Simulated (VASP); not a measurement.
# F (P6_3/mmc) in VASP: a series of runs

The runs below take F through single point, with PBE.

Everything below comes from runs of VASP 6.6.1. Logs are shortened: lines on timing, memory, paths and dates and some standing lists are left out, and cuts for length are marked.

### Step 1. The cell of the first run

It takes space group P6_3/mmc (No. 194, hexagonal). The conventional cell has a = 2.901 Å, b = 2.901 Å, c = 2.912 Å, α = 90.00°, β = 90.00°, γ = 120.00°. Within 3.0 Å of F (site symmetry -6m2) lie 14 F at 2.22 to 2.91 Å.

### Step 2. Single point, PBE

POSCAR reads:

```
F
1.0
    2.9006475339      0.0000000000      0.0000000000
   -1.4503237670      2.5120344518      0.0000000000
    0.0000000000      0.0000000000      2.9123614144
F
2
Direct
    0.3333333333      0.6666666667      0.2500000000
    0.6666666667      0.3333333333      0.7500000000
```

INCAR.step1 reads:

```
  PREC = Accurate
  ENCUT = 520
  EDIFF = 1E-6
  ISMEAR = -1
  SIGMA = 0.05
  LREAL = F
  LASPH = T
  NELM = 80
  ALGO = Normal
  ISIF = 2
  LWAVE = F
  LCHARG = T
  GGA = PE
  NBANDS = 14
```

KPOINTS.step1 reads:

```
regular mesh
0
Gamma
  18 18 10
```

INCAR.step2 reads:

```
  PREC = Accurate
  ENCUT = 520
  EDIFF = 1E-6
  ISMEAR = -5
  SIGMA = 0.05
  LREAL = F
  LASPH = T
  NELM = 80
  ALGO = Normal
  ISIF = 2
  LWAVE = F
  LCHARG = F
  GGA = PE
  LORBIT = 11
  NEDOS = 1001
  ICHARG = 11
```

KPOINTS.step2 reads:

```
regular mesh
0
Gamma
  27 27 15
```

Potentials or basis: VASP PAW PBE potentials, release 64 (F).

Started as:

```bash
$ cat potpaw_PBE.64/F/POTCAR > POTCAR
$ cp INCAR.step1 INCAR
$ cp KPOINTS.step1 KPOINTS
$ mpirun -np 1 vasp_std > vasp.out
$ cp INCAR.step2 INCAR
$ cp KPOINTS.step2 KPOINTS
$ mpirun -np 1 vasp_std > vasp.out
```

OUTCAR:

```text
PREC = Accurate
   ENCUT = 520
   EDIFF = 1E-6
   ISMEAR = -5
   LREAL = F
   LASPH = T
   NELM = 80
   ISIF = 2
   GGA = PE
   LORBIT = 11
   ICHARG = 11

 ion  position               nearest neighbor table
   1  0.333  0.667  0.250-
   2  0.667  0.333  0.750-

  LATTYP: Found a hexagonal cell.
 ALAT       =     2.9006475339
 C/A-ratio  =     1.0040383674

  Lattice vectors:

 A1 = (   2.9006475339,   0.0000000000,   0.0000000000)
 A2 = (  -1.4503237670,   2.5120344518,   0.0000000000)
 A3 = (   0.0000000000,   0.0000000000,   2.9123614144)

Analysis of symmetry for initial positions (statically):
=====================================================================
 Subroutine PRICEL returns:
 Original cell was already a primitive cell.

 Routine SETGRP: Setting up the symmetry group for a
 hexagonal supercell.

 Subroutine GETGRP returns: Found 24 space group operations
 (whereof 12 operations were pure point group operations)
 out of a pool of 24 trial point group operations.

The static configuration has the point symmetry D_3d.
 The point group associated with its full space group is D_6h.

Analysis of symmetry for dynamics (positions and initial velocities):
=====================================================================
 Subroutine PRICEL returns:
 Original cell was already a primitive cell.

 Routine SETGRP: Setting up the symmetry group for a
 hexagonal supercell.

 Subroutine GETGRP returns: Found 24 space group operations
 (whereof 12 operations were pure point group operations)
 out of a pool of 24 trial point group operations.

The dynamic configuration has the point symmetry D_3d.
 The point group associated with its full space group is D_6h.

 Subroutine INISYM returns: Found 24 space group operations
 (whereof 12 operations are pure point group operations),
 and found     1 'primitive' translations

----------------------------------------------------------------------------------------

                                     Primitive cell

  volume of cell :      21.2210

  direct lattice vectors                    reciprocal lattice vectors
     2.900647534  0.000000000  0.000000000     0.344750608  0.199041856  0.000000000
    -1.450323767  2.512034452  0.000000000     0.000000000  0.398083712  0.000000000
     0.000000000  0.000000000  2.912361414     0.000000000  0.000000000  0.343363978

  length of vectors
     2.900647534  2.900647534  2.912361414     0.398083712  0.398083712  0.343363978

  position of ions in fractional coordinates (direct lattice)
     0.333333333  0.666666667  0.250000000
     0.666666667  0.333333333  0.750000000

  ion indices of the primitive-cell ions
   primitive index   ion index
                 1           1
                 2           2

----------------------------------------------------------------------------------------

 KPOINTS: regular mesh

Automatic generation of k-mesh.
 Grid dimensions read from file:
 generate k-points for:   27   27   15

 Generating k-lattice:

  Cartesian coordinates                     Fractional coordinates (reciprocal lattice)
     0.012768541  0.007371921  0.000000000     0.037037037  0.000000000  0.000000000
     0.000000000  0.014743841  0.000000000     0.000000000  0.037037037  0.000000000
     0.000000000  0.000000000  0.022890932     0.000000000  0.000000000  0.066666667

  Length of vectors
     0.014743841  0.014743841  0.022890932

  Shift w.r.t. Gamma in fractional coordinates (k-lattice)
     0.000000000  0.000000000  0.000000000

 TETIRR: Found  10722 inequivalent tetrahedra from    65610

 Subroutine IBZKPT returns following result:
 ===========================================

 Found    600 irreducible k-points:

 Following reciprocal coordinates:
            Coordinates               Weight
  0.000000  0.000000  0.000000      1.000000
  0.037037  0.000000  0.000000      6.000000
  0.074074  0.000000  0.000000      6.000000
  0.111111  0.000000  0.000000      6.000000
  0.148148  0.000000  0.000000      6.000000
  0.185185  0.000000  0.000000      6.000000
[... 16 lines left out ...]
  0.333333  0.037037  0.000000     12.000000
  0.370370  0.037037  0.000000     12.000000
 [... further k-points ...]
   k-points           NKPTS =    600   k-points in BZ     NKDIM =    600   number of bands    NBANDS=     11
   number of dos      NEDOS =   1001   number of ions     NIONS =      2
   total plane-waves  NPLWV =  13824
   dimension x,y,z NGX =    24 NGY =   24 NGZ =   24
   dimension x,y,z NGXF=    48 NGYF=   48 NGZF=   48
   ions per type =               2
   NGX,Y,Z   is equivalent  to a cutoff of  13.76, 13.76, 13.70 a.u.
   NGXF,Y,Z  is equivalent  to a cutoff of  27.51, 27.51, 27.40 a.u.
 SYSTEM =  unknown system
   PREC   = accura    normal or accurate (medium, high low for compatibility)
   ISTART =      0    job   : 0-new  1-cont  2-samecut
   ICHARG =     11    charge: 1-file 2-atom 10-const
   ISPIN  =      1    spin polarized calculation?
   LNONCOLLINEAR =      F non collinear calculations
   LSORBIT =      F    spin-orbit coupling
   LASPH  =      T    aspherical Exc in radial PAW
   ENCUT  =  520.0 eV  38.22 Ry    6.18 a.u.   5.39  5.39  5.42*2*pi/ulx,y,z
   NELM   =     80;   NELMIN=  2; NELMDL=  0     # of ELM steps
   EDIFF  = 0.1E-05   stopping-criterion for ELM
   LREAL  =      F    real-space projection
   EDIFFG = 0.1E-04   stopping-criterion for IOM
   NSW    =      0    number of steps for IOM
   IBRION =     -1    ionic relax: 0-MD 1-quasi-New 2-CG
   NFREE  =      0    steps in history (QN), initial steepest desc. (CG)
   ISIF   =      2    stress and relaxation
   ISYM   =      2    0-nonsym 1-usesym 2-fastsym
   POTIM  = 0.5000    time-step for ionic-motion
   TEBEG  =    0.0;   TEEND  =   0.0 temperature during run
   PSTRESS=    0.0 pullay stress
   NELECT =      14.0000    total number of electrons
   NUPDOWN=      -1.0000    fix difference up-down
   EMIN   =  10.00;   EMAX   =-10.00  energy-range for DOS
   EFERMI =   0.00;   METHOD = LEGACY
   ISMEAR =    -5;   SIGMA  =   0.05  broadening in eV -4-tet -1-fermi 0-gaus
   EFERMI_NEDOS =   21; number of points for ismear=-14 and -15
   IALGO  =     38    algorithm
   IMIX   =      4    mixing-type and parameters
     AMIX     =   0.40;   BMIX     =  1.00
     AMIX_MAG =   1.60;   BMIX_MAG =  1.00
  volume/ion in A,a.u.               =      10.61        71.60
  Fermi-wavevector in a.u.,A,eV,Ry     =   1.425155  2.693153 27.634358  2.031068
  Thomas-Fermi vector in A             =   2.545570
   LORBIT       =     11    0 simple, 1 ext, 2 COOP (PROOUT), +10 PAW based schemes
   GGA     = PE    functional components
   LHFCALC =     F    Hartree Fock is set to
   AEXX    =    0.0000 exact exchange contribution
   IVDW    =     0    specifies the selected vdW correction
   LEPSILON=     F    determine dielectric tensor
   LRPA    =     F    only Hartree local field effects (RPA)
 non-spin polarized calculation
 Fermi weights with tetrahedron method with Bloechl corrections
  energy-cutoff  :      520.00
  volume of cell :       21.22
 maximum number of plane-waves:       587
 NGX is ok and might be reduce to    24

 number of electron      13.9999985 magnetization

 Free energy of the ion-electron system (eV)
  ---------------------------------------------------
  ext. energy  EPLUGINS =         0.00000000
  ---------------------------------------------------
  free energy    TOTEN  =        -1.91910066 eV

  energy without entropy =       -1.91910066  energy(sigma->0) =       -1.91910066

 E-fermi :  -3.4067     XC(G=0):  -9.9088

 val. band max:       -3.3824518423   @ k =   0.3333   0.3333   0.2667
 cond. band min:      -3.4280124148   @ k =   0.2593   0.1852   0.1333
 fundamental gap:     -0.0455605725
 Fermi energy:        -3.4066702576

 k-point     1 :       0.0000    0.0000    0.0000
  band No.  band energies     occupation
      1     -25.5753      2.00000
      2     -22.5775      2.00000
      3      -6.5529      2.00000
      4      -5.3573      2.00000
      5      -5.3572      2.00000
      6      -3.6094      2.00000
      7      -3.6094      2.00000
      8      -2.9739      0.00000
      9       9.0921      0.00000
     10      16.3993      0.00000
     11      22.9739      0.00000

 k-point     2 :       0.0370    0.0000    0.0000
  band No.  band energies     occupation
      1     -25.5650      2.00000
      2     -22.5841      2.00000
      3      -6.5420      2.00000
      4      -5.3713      2.00000
      5      -5.3704      2.00000
      6      -3.6293      2.00000
      7      -3.6004      2.00000
      8      -2.9848      0.00000
      9       9.1402      0.00000
     10      16.4306      0.00000
     11      22.6605      0.00000

 k-point     3 :       0.0741    0.0000    0.0000
  band No.  band energies     occupation
      1     -25.5339      2.00000
      2     -22.6051      2.00000
      3      -6.5096      2.00000
      4      -5.4119      2.00000
      5      -5.4100      2.00000
      6      -3.6860      2.00000
      7      -3.5747      2.00000
      8      -3.0171      0.00000
      9       9.2821      0.00000
     10      16.5217      0.00000
     11      21.9600      0.00000
[... 267 lines left out ...]
 k-point    23 :       0.3333    0.0370    0.0000
  band No.  band energies     occupation
      1     -24.7755      2.00000
      2     -23.1745      2.00000
      3      -6.3645      2.00000
      4      -5.9811      2.00000
      5      -5.7068      2.00000
      6      -4.3735      2.00000
      7      -3.8157      2.00000
      8      -3.2485      0.00000
      9      12.0859      0.00000
     10      17.0069      0.00000
     11      17.9889      0.00000

 k-point    24 :       0.3704    0.0370    0.0000
  band No.  band energies     occupation
      1     -24.6476      2.00000
      2     -23.2810      2.00000
      3      -6.4804      2.00000
      4      -6.0350      2.00000
      5      -5.5689      2.00000
      6      -4.4200      2.00000
      7      -3.9527      2.00000
      8      -3.2231      0.00000
      9      12.4446      0.00000
     10      16.6650      0.00000
     11      18.0773      0.00000

 [... further k-points ...]

------------------------ aborting loop because EDIFF is reached ----------------------------------------

  FORCE on cell =-STRESS in cart. coord.  units (eV):
  Direction    XX          YY          ZZ          XY          YZ          ZX
  --------------------------------------------------------------------------------------
  -------------------------------------------------------------------------------------
  Total       -0.1347611     -0.1347611     -0.1912531      0.0000000      0.0000000      0.0000000
  in kB      -10.1744115    -10.1744115    -14.4395383      0.0000000      0.0000000      0.0000000
  external PRESSURE =     -11.5961204 kB  Pullay stress =       0.0000000 kB

 VOLUME and BASIS-vectors are now :
 -----------------------------------------------------------------------------
  energy-cutoff  :      520.00
  volume of cell :       21.22
      direct lattice vectors                 reciprocal lattice vectors
     2.900647534  0.000000000  0.000000000     0.344750608  0.199041856  0.000000000
    -1.450323767  2.512034452  0.000000000     0.000000000  0.398083712  0.000000000
     0.000000000  0.000000000  2.912361414     0.000000000  0.000000000  0.343363978

 POSITION                                       TOTAL-FORCE (eV/Angst)
 -----------------------------------------------------------------------------------
     -0.00000      1.67469      0.72809         0.000000     -0.000000     -0.000000
      1.45032      0.83734      2.18427        -0.000000      0.000000      0.000000
 -----------------------------------------------------------------------------------
    total drift:                               -0.000000      0.000000     -0.000000

  FREE ENERGIE OF THE ION-ELECTRON SYSTEM (eV)
  ---------------------------------------------------
  free  energy   TOTEN  =        -1.9191006558 eV

  energy  without entropy=       -1.9191006558  energy(sigma->0) =       -1.91910066

 total charge

# of ion       s       p       d       tot
------------------------------------------
    1        1.773   3.992   0.000   5.765
    2        1.773   3.992   0.000   5.765
--------------------------------------------------
tot          3.546   7.984   0.000  11.531
```

Wall time 50 s (1 thread of Intel Xeon Platinum 8488C (Sapphire Rapids), shared host); peak memory 0.23 GiB.

Results:

```
Valence electrons inside the program's atomic spheres : F 5.76
```

Caveat: the nearest neighbours stand farther apart than a usual bond.

### Step 3. Single point, PBE (10.61 Å³/atom)

POSCAR is that of step 2.

INCAR.step1 reads:

```
SYSTEM = F
ALGO = Normal
EDIFF = 1E-6
ENCUT = 520
GGA = PE
ISIF = 2
ISMEAR = -1
LASPH = .TRUE.
LCHARG = .TRUE.
LREAL = .FALSE.
LWAVE = .FALSE.
NBANDS = 14
NELM = 100
PREC = Accurate
SIGMA = 0.05
```

KPOINTS.step1 reads:

```
k-points
0
G
  18 18 10
  0 0 0
```

INCAR.step2 reads:

```
SYSTEM = F
ALGO = Normal
EDIFF = 1E-6
ENCUT = 520
GGA = PE
ICHARG = 11
ISIF = 2
ISMEAR = -5
LASPH = .TRUE.
LCHARG = .FALSE.
LORBIT = 11
LREAL = .FALSE.
LWAVE = .FALSE.
NBANDS = 14
NEDOS = 2001
NELM = 100
PREC = Accurate
SIGMA = 0.05
```

KPOINTS.step2 reads:

```
k-points
0
G
  27 27 15
  0 0 0
```

Potentials or basis: VASP PAW PBE potentials, release 64 (F).

Started as:

```bash
$ cat potpaw_PBE.64/F/POTCAR > POTCAR
$ cp INCAR.step1 INCAR
$ cp KPOINTS.step1 KPOINTS
$ mpirun -np 1 vasp_std > vasp.out
$ cp INCAR.step2 INCAR
$ cp KPOINTS.step2 KPOINTS
$ mpirun -np 1 vasp_std > vasp.out
```

OUTCAR:

```text
SYSTEM = F
   EDIFF = 1E-6
   ENCUT = 520
   GGA = PE
   ICHARG = 11
   ISIF = 2
   ISMEAR = -5
   LASPH = .TRUE.
   LORBIT = 11
   LREAL = .FALSE.
   NELM = 100
   PREC = Accurate

 ion  position               nearest neighbor table
   1  0.333  0.667  0.250-
   2  0.667  0.333  0.750-

  LATTYP: Found a hexagonal cell.
 ALAT       =     2.9006475339
[... 607 lines left out ...]
  --------------------------------------------------------------------------------------
  -------------------------------------------------------------------------------------
  Total       -0.1346952     -0.1346952     -0.1911958      0.0000000     -0.0000000      0.0000000
  in kB      -10.1694329    -10.1694329    -14.4352065      0.0000000     -0.0000000      0.0000000
  external PRESSURE =     -11.5913575 kB  Pullay stress =       0.0000000 kB

 VOLUME and BASIS-vectors are now :
 -----------------------------------------------------------------------------
  energy-cutoff  :      520.00
  volume of cell :       21.22
      direct lattice vectors                 reciprocal lattice vectors
     2.900647534  0.000000000  0.000000000     0.344750608  0.199041856  0.000000000
    -1.450323767  2.512034452  0.000000000     0.000000000  0.398083712  0.000000000
     0.000000000  0.000000000  2.912361414     0.000000000  0.000000000  0.343363978

 POSITION                                       TOTAL-FORCE (eV/Angst)
 -----------------------------------------------------------------------------------
     -0.00000      1.67469      0.72809         0.000000     -0.000000      0.000000
      1.45032      0.83734      2.18427        -0.000000      0.000000     -0.000000
 -----------------------------------------------------------------------------------
    total drift:                               -0.000000      0.000000     -0.000000

  FREE ENERGIE OF THE ION-ELECTRON SYSTEM (eV)
  ---------------------------------------------------
  free  energy   TOTEN  =        -1.9191006568 eV

  energy  without entropy=       -1.9191006568  energy(sigma->0) =       -1.91910066

 total charge

# of ion       s       p       d       tot
------------------------------------------
    1        1.773   3.992   0.000   5.765
    2        1.773   3.992   0.000   5.765
--------------------------------------------------
tot          3.546   7.984   0.000  11.531
```

OSZICAR.step1:

```text
N       E                     dE             d eps       ncg     rms          rms(c)
DAV:   1     0.589283888927E+02    0.58928E+02   -0.87639E+03  6494   0.981E+02
DAV:   2    -0.514950839419E+00   -0.59443E+02   -0.57657E+02  8064   0.226E+02
DAV:   3    -0.195369803039E+01   -0.14387E+01   -0.14285E+01  6990   0.312E+01
DAV:   4    -0.195831363493E+01   -0.46156E-02   -0.46156E-02  7368   0.199E+00
DAV:   5    -0.195833096309E+01   -0.17328E-04   -0.17328E-04  6990   0.107E-01    0.182E+00
DAV:   6    -0.193759629879E+01    0.20735E-01   -0.20715E-02  6780   0.781E-01    0.626E-01
DAV:   7    -0.193688447768E+01    0.71182E-03   -0.55670E-03  6774   0.443E-01    0.699E-02
DAV:   8    -0.193731532699E+01   -0.43085E-03   -0.18720E-04  6474   0.131E-01    0.145E-02
DAV:   9    -0.193730582135E+01    0.95056E-05   -0.35484E-06  7008   0.203E-02    0.349E-03
DAV:  10    -0.193730451361E+01    0.13077E-05   -0.49615E-07  4824   0.808E-03    0.118E-03
DAV:  11    -0.193730339719E+01    0.11164E-05   -0.82497E-08  4818   0.332E-03    0.136E-04
DAV:  12    -0.193730317077E+01    0.22642E-06   -0.26629E-09  3342   0.662E-04
   1 F= -.19373032E+01 E0= -.19200793E+01  d E =-.344478E-01
```

It took 58 s on 1 thread of Intel Xeon Platinum 8488C (Sapphire Rapids), shared host; peak memory 0.25 GiB.

Results:

```
Valence electrons inside the program's atomic spheres : F 5.76
```

Levels at points of the mesh, in eV from the Fermi level:
```csv
k point,band 3,band 4,band 5,band 6,band 7,band 8,band 9,band 10,band 11,band 12
"(0.00, 0.00, 0.00)",-3.15,-1.95,-1.95,-0.20,-0.20,0.43,12.50,19.81,26.38,26.38
```

Caveat: the nearest neighbours stand farther apart than a usual bond.
